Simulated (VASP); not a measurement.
Hf3Os: single point with LDA

Crystal: Hf3Os.

```
Hf Os
1.0
     4.18647    0.00000    0.00000
     0.00000    4.18647    0.00000
     0.00000    0.00000    4.18647
Hf Os
3 1
Direct
  0.00000 0.00000 0.00000
  0.00000 0.50000 0.50000
  0.50000 0.00000 0.50000
  0.50000 0.50000 0.00000
```

| Item | Value |
| --- | --- |
| Program | VASP 6.6.1 |
| Task | single point |
| Functional | LDA |
| Potentials or basis | VASP PAW LDA potentials, release 64 (Hf_pv, Os) |
| Cutoff | 600 eV |
| k mesh | 4 × 4 × 4 |
| Occupations | methfessel-paxton, width 0.05 eV |
| Spin | no spin polarisation |
| Dipole correction | no |
| Further INCAR settings | ALGO = Normal; EDIFF = 1e-06; NBANDS = 27 |

| Property | Result |
| --- | --- |
| Pressure | -0.2 GPa |
| Band gap on the k mesh | zero (bands 19 and 20 overlap by 1.76 eV) |

Levels at points of the mesh, in eV from the Fermi level:
| k point | band 15 | band 16 | band 17 | band 18 | band 19 | band 20 | band 21 | band 22 | band 23 | band 24 |
| --- | --- | --- | --- | --- | --- | --- | --- | --- | --- | --- |
| (0.00, 0.00, 0.00) | -3.64 | -3.64 | 0.22 | 0.22 | 0.22 | 2.54 | 2.54 | 3.31 | 3.31 | 3.31 |
| (0.50, 0.00, 0.00) | -1.98 | -1.98 | -1.29 | -1.03 | -0.74 | -0.74 | 1.53 | 2.00 | 2.00 | 2.15 |
| (0.50, 0.50, 0.00) | -2.04 | -2.04 | -1.03 | -0.99 | -0.82 | -0.45 | -0.39 | -0.39 | 2.52 | 2.52 |
| (0.50, 0.50, 0.50) | -1.39 | -0.22 | -0.22 | -0.22 | 0.95 | 0.95 | 0.95 | 1.07 | 1.07 | 1.07 |

It took 23 s on 1 thread of Intel Xeon 8481C, with other jobs on the host, peak memory 0.18 GiB.

Caveat: the k points lie up to 0.38 Å⁻¹ apart, too coarse for converged energies and pressures of a metal; spin-orbit coupling is left out, which moves the levels of the heavy elements.
